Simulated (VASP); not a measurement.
# WSeS (l.b) in VASP: single point with LDA

Aim: the single point of WSeS (l.b) with LDA.

Program: VASP 6.6.1. These are calculated values, not measurements. Logs are shortened: lines on timing, memory, paths and dates and some standing lists are left out, and cuts for length are marked.

## 1. The cell of the first run

The cell holds a slab with vacuum, 3 atoms: a = 3.230 Å, b = 3.230 Å, c = 24.320 Å, α = 90.00°, β = 90.00°, γ = 120.00°.

## 2. Single point, LDA

File INCAR:

```
PREC = Accurate ; ENCUT = 400
EDIFF = 1E-6 ; ISMEAR = 0
SIGMA = 0.04 ; LREAL = F
LASPH = T ; NELM = 120
ALGO = Normal ; ISIF = 2
LWAVE = F ; LCHARG = F
LDIPOL = T ; IDIPOL = 3
DIPOL = 0.5 0.5 0.620 ; GGA = CA
NBANDS = 20 ; GGA_COMPAT = F
NELMDL = -8
```

File KPOINTS:

```
regular mesh
0
Gamma
  12 12 1
```

File POSCAR:

```
WSeS
1.0
    3.2296401448      0.0000000000      0.0000000000
   -1.6148200724      2.7969504105      0.0000000000
    0.0000000000      0.0000000000     24.3200000000
S W Se
1 1 1
Direct
    0.0000000000      0.0000000000      0.5552389148
    0.3333333333      0.6666666667      0.6171962447
    0.0000000000      0.0000000000      0.6864491793
```

Potentials or basis: VASP PAW LDA potentials, release 64 (S, W_sv, Se).

Started as:

```sh
$ cat potpaw_LDA.64/S/POTCAR potpaw_LDA.64/W_sv/POTCAR potpaw_LDA.64/Se/POTCAR > POTCAR
$ mpirun -np 1 vasp_std > vasp.out
```

OUTCAR:

```text
PREC = Accurate
   ENCUT = 400
   EDIFF = 1E-6
   ISMEAR = 0
   LREAL = F
   LASPH = T
   NELM = 120
   ISIF = 2
   GGA = CA
   NELMDL = -8

 ion  position               nearest neighbor table
   1  0.000  0.000  0.555-   2 2.40   2 2.40   2 2.40
   2  0.333  0.667  0.617-   1 2.40   1 2.40   1 2.40   3 2.51   3 2.51   3 2.51
   3  0.000  0.000  0.686-   2 2.51   2 2.51   2 2.51

  LATTYP: Found a hexagonal cell.
 ALAT       =     3.2296401448
 C/A-ratio  =     7.5302507120

  Lattice vectors:

 A1 = (   3.2296401448,   0.0000000000,   0.0000000000)
 A2 = (  -1.6148200724,   2.7969504105,   0.0000000000)
 A3 = (   0.0000000000,   0.0000000000,  24.3200000000)

Analysis of symmetry for initial positions (statically):
=====================================================================
 Subroutine PRICEL returns:
 Original cell was already a primitive cell.

 Routine SETGRP: Setting up the symmetry group for a
 hexagonal supercell.

 Subroutine GETGRP returns: Found  6 space group operations
 (whereof  6 operations were pure point group operations)
 out of a pool of 24 trial point group operations.

The static configuration has the point symmetry C_3v.

Analysis of symmetry for dynamics (positions and initial velocities):
=====================================================================
 Subroutine PRICEL returns:
 Original cell was already a primitive cell.

 Routine SETGRP: Setting up the symmetry group for a
 hexagonal supercell.

 Subroutine GETGRP returns: Found  6 space group operations
 (whereof  6 operations were pure point group operations)
 out of a pool of 24 trial point group operations.

The dynamic configuration has the point symmetry C_3v.

 Subroutine INISYM returns: Found  6 space group operations
 (whereof  6 operations are pure point group operations),
 and found     1 'primitive' translations

----------------------------------------------------------------------------------------

                                     Primitive cell

  volume of cell :     219.6860

  direct lattice vectors                    reciprocal lattice vectors
     3.229640145  0.000000000  0.000000000     0.309632019  0.178766130  0.000000000
    -1.614820072  2.796950411  0.000000000     0.000000000  0.357532260  0.000000000
     0.000000000  0.000000000 24.320000000     0.000000000  0.000000000  0.041118421

[... 82 lines left out ...]
   NSW    =      0    number of steps for IOM
   IBRION =     -1    ionic relax: 0-MD 1-quasi-New 2-CG
   NFREE  =      0    steps in history (QN), initial steepest desc. (CG)
   ISIF   =      2    stress and relaxation
   ISYM   =      2    0-nonsym 1-usesym 2-fastsym
   POTIM  = 0.5000    time-step for ionic-motion
   TEBEG  =    0.0;   TEEND  =   0.0 temperature during run
   PSTRESS=    0.0 pullay stress
   NELECT =      26.0000    total number of electrons
   NUPDOWN=      -1.0000    fix difference up-down
   EMIN   =  10.00;   EMAX   =-10.00  energy-range for DOS
   EFERMI =   0.00;   METHOD = LEGACY
   ISMEAR =     0;   SIGMA  =   0.04  broadening in eV -4-tet -1-fermi 0-gaus
   EFERMI_NEDOS =   21; number of points for ismear=-14 and -15
   IALGO  =     38    algorithm
   IMIX   =      4    mixing-type and parameters
     AMIX     =   0.40;   BMIX     =  1.00
     AMIX_MAG =   1.60;   BMIX_MAG =  1.00
  volume/ion in A,a.u.               =      73.23       494.17
  Fermi-wavevector in a.u.,A,eV,Ry     =   0.803770  1.518905  8.789992  0.646046
  Thomas-Fermi vector in A             =   1.911700
   LORBIT       =      0    0 simple, 1 ext, 2 COOP (PROOUT), +10 PAW based schemes
   GGA     = CA    functional components
   LHFCALC =     F    Hartree Fock is set to
   AEXX    =    0.0000 exact exchange contribution
   IVDW    =     0    specifies the selected vdW correction
   LEPSILON=     F    determine dielectric tensor
   LRPA    =     F    only Hartree local field effects (RPA)
 non-spin polarized calculation
 Gauss-broadening in eV      SIGMA  =   0.04
  energy-cutoff  :      400.00
  volume of cell :      219.69
 maximum number of plane-waves:      4017
 NGX is ok and might be reduce to    24
   NGX = 11   NGY = 11   NGZ = 79

 dipolmoment           0.000000      0.000000      0.000012 electrons x Angstroem

 number of electron      26.0000005 magnetization

 dipolmoment           0.000000      0.000000     -0.033251 electrons x Angstroem

 Free energy of the ion-electron system (eV)
  ---------------------------------------------------
  ext. energy  EPLUGINS =         0.00000000
  ---------------------------------------------------
  free energy    TOTEN  =       -25.09553410 eV

  energy without entropy =      -25.09553410  energy(sigma->0) =      -25.09553410

 E-fermi :  -2.3253     XC(G=0):  -3.3110

 val. band max:       -2.6128482529   @ k =   0.0000   0.0000   0.0000
 cond. band min:      -0.9445135368   @ k =   0.3333   0.3333   0.0000
 fundamental gap:      1.6683347160
 Fermi energy:        -2.3253145702

 k-point     1 :       0.0000    0.0000    0.0000
  band No.  band energies     occupation
      1     -76.1059      2.00000
      2     -40.6310      2.00000
      3     -40.4781      2.00000
      4     -40.4781      2.00000
      5     -17.4692      2.00000
      6     -15.8282      2.00000
[... 426 lines left out ...]
     19       4.2226      0.00000
     20       6.4920      0.00000

------------------------ aborting loop because EDIFF is reached ----------------------------------------

 vacuum level on the upper side and lower side of the slab       (xc-potential included)        -0.333         0.317

  FORCE on cell =-STRESS in cart. coord.  units (eV):
  Direction    XX          YY          ZZ          XY          YZ          ZX
  --------------------------------------------------------------------------------------
  -------------------------------------------------------------------------------------
  Total       -1.0887178     -1.0887178      0.2477505     -0.0000000      0.0000000      0.0000000
  in kB       -7.9400534     -7.9400534      1.8068522     -0.0000000      0.0000000      0.0000000
  external PRESSURE =      -4.6910849 kB  Pullay stress =       0.0000000 kB

 VOLUME and BASIS-vectors are now :
 -----------------------------------------------------------------------------
  energy-cutoff  :      400.00
  volume of cell :      219.69
      direct lattice vectors                 reciprocal lattice vectors
     3.229640145  0.000000000  0.000000000     0.309632019  0.178766130  0.000000000
    -1.614820072  2.796950411  0.000000000     0.000000000  0.357532260  0.000000000
     0.000000000  0.000000000 24.320000000     0.000000000  0.000000000  0.041118421

 POSITION                                       TOTAL-FORCE (eV/Angst)
 -----------------------------------------------------------------------------------
      0.00000      0.00000     13.50341        -0.000000      0.000000     -0.110385
     -0.00000      1.86463     15.01021         0.000000     -0.000000      0.046819
      0.00000      0.00000     16.69444        -0.000000      0.000000      0.063567
 -----------------------------------------------------------------------------------
    total drift:                                0.000000     -0.000000      0.000216

  FREE ENERGIE OF THE ION-ELECTRON SYSTEM (eV)
  ---------------------------------------------------
  free  energy   TOTEN  =       -25.0955340990 eV

  energy  without entropy=      -25.0955340990  energy(sigma->0) =      -25.09553410

 vacuum level on the upper side and lower side of the slab         2.755         3.424
```

OSZICAR:

```text
N       E                     dE             d eps       ncg     rms          rms(c)
DAV:   1     0.159987962151E+03    0.15999E+03   -0.12066E+04   912   0.830E+02
DAV:   2    -0.126175336562E+02   -0.17261E+03   -0.16873E+03  1056   0.215E+02
DAV:   3    -0.260840172809E+02   -0.13466E+02   -0.13384E+02  1052   0.603E+01
[... 18 lines left out ...]
DAV:  22    -0.250955153651E+02   -0.11381E-04   -0.50281E-07   784   0.387E-03    0.138E-03
DAV:  23    -0.250955286404E+02   -0.13275E-04   -0.56834E-07   756   0.268E-03    0.233E-03
DAV:  24    -0.250955312195E+02   -0.25791E-05   -0.48833E-08   664   0.982E-04    0.674E-04
DAV:  25    -0.250955334671E+02   -0.22476E-05   -0.57230E-08   628   0.665E-04    0.236E-04
DAV:  26    -0.250955340990E+02   -0.63192E-06   -0.10276E-08   564   0.294E-04
   1 F= -.25095534E+02 E0= -.25095534E+02  d E =-.567775E-26
```

Run time: 76 s. Hardware: 1 thread of Intel Xeon Platinum 8375C at 2.90GHz (Ice Lake), shared host; peak memory 0.26 GiB.

What came out:

* Free energy: -25.0955 eV
* Largest force: 0.110 eV/Å
* Band gap on the k mesh: 1.67 eV, indirect (least direct gap 1.70 eV)

Forces on the atoms (eV/Å):
```
S    0.000  0.000 -0.110
W    0.000  0.000  0.047
Se   0.000  0.000  0.064
```

Caveat: spin-orbit coupling is left out, which moves the levels of the heavy elements.
